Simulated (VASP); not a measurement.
# Tl (I4/mmm) in VASP: a series of runs

Tl is run at these levels: PBEsol; tasks: single point.

Everything below comes from runs of VASP 6.6.1. Logs are shortened: lines on timing, memory, paths and dates and some standing lists are left out, and cuts for length are marked.

## 1. The cell of the first run

Symmetry: I4/mmm, No. 139, tetragonal system. The conventional cell has a = 3.842 Å, b = 3.842 Å, c = 3.862 Å, α = 90.00°, β = 90.00°, γ = 90.00°. Tl (site symmetry 4/mmm) has 14 Tl at 3.33 to 3.86 Å within 4.4 Å.

This isn't the form of Tl at room conditions, which is hcp.

## 2. Single point, PBEsol

INCAR reads:

```
SYSTEM = Tl
  PREC = Accurate
  ENCUT = 520
  EDIFF = 1E-6
  ISMEAR = 0
  SIGMA = 0.1
  LREAL = .False.
  LASPH = .True.
  NELM = 60
  ALGO = Normal
  ISIF = 2
  LWAVE = .False.
  LCHARG = .False.
  GGA = PS
  NBANDS = 12
```

KPOINTS reads:

```
Automatic mesh
0
Gamma
  9 9 18
  0 0 0
```

POSCAR reads:

```
Tl
1.0
    3.8417168293      0.0000000000      0.0000000000
    0.0000000000      3.8417168293      0.0000000000
   -1.9208584146      1.9208584146      1.9307652854
Tl
1
Direct
    0.0000000000      0.0000000000      0.0000000000
```

Potentials or basis: VASP PAW PBE potentials, release 64 (Tl_d).

Started as:

```bash
> cat potpaw_PBE.64/Tl_d/POTCAR > POTCAR
> mpirun -np 1 vasp_std > vasp.out
```

OUTCAR:

```text
SYSTEM = Tl
   PREC = Accurate
   ENCUT = 520
   EDIFF = 1E-6
   ISMEAR = 0
   LREAL = .False.
   LASPH = .True.
   NELM = 60
   ISIF = 2
   GGA = PS

 ion  position               nearest neighbor table
   1  0.000  0.000  0.000-

  LATTYP: Found a body centered tetragonal cell.
 ALAT       =     3.8417168293
 C/A-ratio  =     1.0051575226

  Lattice vectors:

 A1 = (   1.9208584146,   1.9208584147,  -1.9307652854)
 A2 = (  -1.9208584147,  -1.9208584146,  -1.9307652854)
 A3 = (  -1.9208584146,   1.9208584146,   1.9307652854)

Analysis of symmetry for initial positions (statically):
=====================================================================
 Subroutine PRICEL returns:
 Original cell was already a primitive cell.

 Routine SETGRP: Setting up the symmetry group for a
 body centered tetragonal supercell.

 Subroutine GETGRP returns: Found 16 space group operations
 (whereof 16 operations were pure point group operations)
 out of a pool of 16 trial point group operations.

The static configuration has the point symmetry D_4h.

Analysis of symmetry for dynamics (positions and initial velocities):
=====================================================================
 Subroutine PRICEL returns:
 Original cell was already a primitive cell.

 Routine SETGRP: Setting up the symmetry group for a
 body centered tetragonal supercell.

 Subroutine GETGRP returns: Found 16 space group operations
 (whereof 16 operations were pure point group operations)
 out of a pool of 16 trial point group operations.

The dynamic configuration has the point symmetry D_4h.

 Subroutine INISYM returns: Found 16 space group operations
 (whereof 16 operations are pure point group operations),
 and found     1 'primitive' translations

----------------------------------------------------------------------------------------

                                     Primitive cell

  volume of cell :      28.4958

  direct lattice vectors                    reciprocal lattice vectors
     3.841716829  0.000000000  0.000000000     0.260300289  0.000000000  0.258964673
     0.000000000  3.841716829  0.000000000     0.000000000  0.260300289 -0.258964673
    -1.920858415  1.920858415  1.930765285     0.000000000  0.000000000  0.517929345

  length of vectors
     3.841716829  3.841716829  3.332753919     0.367176990  0.367176990  0.517929345

  position of ions in fractional coordinates (direct lattice)
     0.000000000  0.000000000  0.000000000

  ion indices of the primitive-cell ions
   primitive index   ion index
                 1           1

----------------------------------------------------------------------------------------

 KPOINTS: Automatic mesh
[... 82 lines left out ...]
   EFERMI =   0.00;   METHOD = LEGACY
   ISMEAR =     0;   SIGMA  =   0.10  broadening in eV -4-tet -1-fermi 0-gaus
   EFERMI_NEDOS =   21; number of points for ismear=-14 and -15
   IALGO  =     38    algorithm
   IMIX   =      4    mixing-type and parameters
     AMIX     =   0.40;   BMIX     =  1.00
     AMIX_MAG =   1.60;   BMIX_MAG =  1.00
  volume/ion in A,a.u.               =      28.50       192.30
  Fermi-wavevector in a.u.,A,eV,Ry     =   1.260267  2.381559 21.609764  1.588273
  Thomas-Fermi vector in A             =   2.393785
   LORBIT       =      0    0 simple, 1 ext, 2 COOP (PROOUT), +10 PAW based schemes
   GGA     = PS    functional components
   LHFCALC =     F    Hartree Fock is set to
   AEXX    =    0.0000 exact exchange contribution
   IVDW    =     0    specifies the selected vdW correction
   LEPSILON=     F    determine dielectric tensor
   LRPA    =     F    only Hartree local field effects (RPA)
 non-spin polarized calculation
 Gauss-broadening in eV      SIGMA  =   0.10
  energy-cutoff  :      520.00
  volume of cell :       28.50
 maximum number of plane-waves:       784
 NGX is ok and might be reduce to    30

 number of electron      13.0000000 magnetization

 Free energy of the ion-electron system (eV)
  ---------------------------------------------------
  ext. energy  EPLUGINS =         0.00000000
  ---------------------------------------------------
  free energy    TOTEN  =        -2.62991325 eV

  energy without entropy =       -2.62669585  energy(sigma->0) =       -2.62830455

 E-fermi :   6.3210     XC(G=0): -10.3853

 val. band max:        6.3110976256   @ k =   0.2222  -0.2222   0.1667
 cond. band min:       6.3320670448   @ k =   0.1111  -0.4444   0.1111
 fundamental gap:      0.0209694192
 Fermi energy:         6.3209920429

 k-point     1 :       0.0000    0.0000    0.0000
  band No.  band energies     occupation
      1      -5.1933      2.00000
      2      -5.1933      2.00000
      3      -5.1867      2.00000
      4      -4.7552      2.00000
      5      -4.7481      2.00000
      6      -3.6661      2.00000
      7      17.2740      0.00000
      8      17.3175      0.00000
      9      17.3175      0.00000
     10      18.7084      0.00000
     11      18.7738      0.00000
     12      18.7738      0.00000
[... 331 lines left out ...]
 k-point    24 :       0.4444    0.4444    0.0000
  band No.  band energies     occupation
      1      -5.3782      2.00000
      2      -5.3464      2.00000
      3      -4.7796      2.00000
      4      -4.7470      2.00000
      5      -4.4846      2.00000
      6       0.8635      2.00000
      7       4.3587      2.00000
      8      12.3246      0.00000
      9      13.6026      0.00000
     10      16.5173      0.00000
     11      17.6933      0.00000
     12      22.7679      0.00000

 [... further k-points ...]

------------------------ aborting loop because EDIFF is reached ----------------------------------------

  FORCE on cell =-STRESS in cart. coord.  units (eV):
  Direction    XX          YY          ZZ          XY          YZ          ZX
  --------------------------------------------------------------------------------------
  -------------------------------------------------------------------------------------
  Total        0.0151418      0.0151418      0.0515857      0.0000000     -0.0000000      0.0000000
  in kB        0.8513522      0.8513522      2.9004125      0.0000000     -0.0000000      0.0000000
  external PRESSURE =       1.5343723 kB  Pullay stress =       0.0000000 kB

 VOLUME and BASIS-vectors are now :
 -----------------------------------------------------------------------------
  energy-cutoff  :      520.00
  volume of cell :       28.50
      direct lattice vectors                 reciprocal lattice vectors
     3.841716829  0.000000000  0.000000000     0.260300289  0.000000000  0.258964673
     0.000000000  3.841716829  0.000000000     0.000000000  0.260300289 -0.258964673
    -1.920858415  1.920858415  1.930765285     0.000000000  0.000000000  0.517929345

 POSITION                                       TOTAL-FORCE (eV/Angst)
 -----------------------------------------------------------------------------------
      0.00000      0.00000      0.00000         0.000000      0.000000      0.000000
 -----------------------------------------------------------------------------------
    total drift:                                0.000000     -0.000000      0.000000

  FREE ENERGIE OF THE ION-ELECTRON SYSTEM (eV)
  ---------------------------------------------------
  free  energy   TOTEN  =        -2.6299132468 eV

  energy  without entropy=       -2.6266958508  energy(sigma->0) =       -2.62830455
```

Wall time 42 s (1 thread of Oxide Virtual Turin-like, shared host); peak memory 0.16 GiB.

Results:

```yaml
Free_energy: -2.6299 eV
Pressure: 0.2 GPa
Band_gap_on_the_k_mesh: zero (an odd number of electrons rules out a gap without spin polarisation)
```

Levels at points of the mesh, in eV from the Fermi level:
```tsv
k point	band 2	band 3	band 4	band 5	band 6	band 7	band 8	band 9	band 10	band 11
(0.00, 0.00, 0.00)	-11.51	-11.51	-11.08	-11.07	-9.99	10.95	11.00	11.00	12.39	12.45
(0.00, 0.00, 0.50)	-11.73	-10.86	-10.85	-10.85	-1.45	1.45	1.55	1.55	6.58	6.64
```

Caveat: the PAW data sets were made with another functional, which shifts forces and pressure a little; spin-orbit coupling is left out, which moves the levels of the heavy elements.

## 3. Single point, PBEsol

This run uses another cell than the first one, of 28.96 Å³/atom.

INCAR reads:

```
ALGO = Normal
EDIFF = 1E-6
ENCUT = 520
GGA = PS
ISIF = 2
ISMEAR = 0
LASPH = True
LCHARG = False
LREAL = False
LWAVE = False
NBANDS = 12
NELM = 80
PREC = Accurate
SIGMA = 0.1
```

KPOINTS reads:

```
k-points
0
Gamma
  9 9 18
```

Edit POSCAR of step 2 so:

```diff
@@ -4,3 +4,3 @@
     0.0000000000      3.8417168293      0.0000000000
-   -1.9208584146      1.9208584146      1.9307652854
+   -1.9208584146      1.9208584146      1.9619094488
 Tl
```

Potentials or basis: VASP PAW PBE potentials, release 64 (Tl_d).

Started as:

```bash
> cat potpaw_PBE.64/Tl_d/POTCAR > POTCAR
> mpirun -np 1 vasp_std > vasp.out
```

OUTCAR:

```text
EDIFF = 1E-6
   ENCUT = 520
   GGA = PS
   ISIF = 2
   ISMEAR = 0
   LASPH = True
   LREAL = False
   NELM = 80
   PREC = Accurate

 ion  position               nearest neighbor table
   1  0.000  0.000  0.000-

  LATTYP: Found a body centered tetragonal cell.
 ALAT       =     3.8417168293
 C/A-ratio  =     1.0213711921

  Lattice vectors:

 A1 = (   1.9208584146,   1.9208584147,  -1.9619094488)
 A2 = (  -1.9208584147,  -1.9208584146,  -1.9619094488)
 A3 = (  -1.9208584146,   1.9208584146,   1.9619094488)

Analysis of symmetry for initial positions (statically):
=====================================================================
 Subroutine PRICEL returns:
 Original cell was already a primitive cell.

 Routine SETGRP: Setting up the symmetry group for a
 body centered tetragonal supercell.

 Subroutine GETGRP returns: Found 16 space group operations
 (whereof 16 operations were pure point group operations)
 out of a pool of 16 trial point group operations.

The static configuration has the point symmetry D_4h.

Analysis of symmetry for dynamics (positions and initial velocities):
[... 169 lines left out ...]
      3      -5.3167      2.00000
      4      -4.9260      2.00000
      5      -4.8992      2.00000
      6      -3.7243      2.00000
      7      16.8499      0.00000
      8      17.0035      0.00000
      9      17.0035      0.00000
     10      18.3776      0.00000
     11      18.6583      0.00000
     12      18.6583      0.00000
[... 331 lines left out ...]
 k-point    24 :       0.4444    0.4444    0.0000
  band No.  band energies     occupation
      1      -5.5273      2.00000
      2      -5.4804      2.00000
      3      -4.9236      2.00000
      4      -4.9015      2.00000
      5      -4.6526      2.00000
      6       0.7607      2.00000
      7       4.2736      2.00000
      8      11.9490      0.00000
      9      13.2072      0.00000
     10      16.0471      0.00000
     11      17.2626      0.00000
     12      22.7139      0.00000

 [... further k-points ...]

------------------------ aborting loop because EDIFF is reached ----------------------------------------

  FORCE on cell =-STRESS in cart. coord.  units (eV):
  Direction    XX          YY          ZZ          XY          YZ          ZX
  --------------------------------------------------------------------------------------
  -------------------------------------------------------------------------------------
  Total       -0.1083055     -0.1083055     -0.0219613      0.0000000      0.0000000     -0.0000000
  in kB       -5.9928218     -5.9928218     -1.2151732      0.0000000      0.0000000     -0.0000000
  external PRESSURE =      -4.4002722 kB  Pullay stress =       0.0000000 kB

 VOLUME and BASIS-vectors are now :
 -----------------------------------------------------------------------------
  energy-cutoff  :      520.00
  volume of cell :       28.96
      direct lattice vectors                 reciprocal lattice vectors
     3.841716829  0.000000000  0.000000000     0.260300289  0.000000000  0.254853760
     0.000000000  3.841716829  0.000000000     0.000000000  0.260300289 -0.254853760
    -1.920858415  1.920858415  1.961909449     0.000000000  0.000000000  0.509707520

 POSITION                                       TOTAL-FORCE (eV/Angst)
 -----------------------------------------------------------------------------------
      0.00000      0.00000      0.00000         0.000000     -0.000000      0.000000
 -----------------------------------------------------------------------------------
    total drift:                               -0.000000     -0.000000      0.000000

  FREE ENERGIE OF THE ION-ELECTRON SYSTEM (eV)
  ---------------------------------------------------
  free  energy   TOTEN  =        -2.6305275066 eV

  energy  without entropy=       -2.6284522683  energy(sigma->0) =       -2.62948989
```

OSZICAR:

```text
N       E                     dE             d eps       ncg     rms          rms(c)
DAV:   1     0.492467599523E+02    0.49247E+02   -0.66804E+03  3864   0.936E+02
DAV:   2    -0.209257540858E+01   -0.51339E+02   -0.50238E+02  4100   0.210E+02
DAV:   3    -0.266495324905E+01   -0.57238E+00   -0.57206E+00  4264   0.201E+01
DAV:   4    -0.266745803412E+01   -0.25048E-02   -0.25047E-02  4060   0.155E+00
DAV:   5    -0.266748739429E+01   -0.29360E-04   -0.29360E-04  4156   0.163E-01    0.204E+00
DAV:   6    -0.263626742719E+01    0.31220E-01   -0.50586E-02  3912   0.211E+00    0.145E+00
DAV:   7    -0.263092265806E+01    0.53448E-02   -0.14764E-02  3972   0.112E+00    0.660E-01
DAV:   8    -0.263052522214E+01    0.39744E-03   -0.45766E-04  4028   0.213E-01    0.378E-02
DAV:   9    -0.263052645819E+01   -0.12361E-05   -0.34343E-06  4084   0.203E-02    0.832E-03
DAV:  10    -0.263052750742E+01   -0.10492E-05   -0.10762E-06  3756   0.110E-02    0.701E-04
DAV:  11    -0.263052750658E+01    0.84015E-09   -0.25080E-08  2032   0.128E-03
   1 F= -.26305275E+01 E0= -.26294899E+01  d E =-.207524E-02
```

Wall time 52 s (1 thread of Oxide Virtual Turin-like, shared host); peak memory 0.16 GiB.

Results:

- Free energy: -2.6305 eV
- Pressure: -0.4 GPa
- Band gap on the k mesh: zero (an odd number of electrons rules out a gap without spin polarisation)

Stress tensor (GPa, compression positive):
```
-0.60  0.00  0.00
 0.00 -0.60  0.00
 0.00  0.00 -0.12
```

Caveat: the PAW data sets were made with another functional, which shifts forces and pressure a little; spin-orbit coupling is left out, which moves the levels of the heavy elements.

The gap in the log of VASP goes by the Fermi energy; the results here count the filled bands.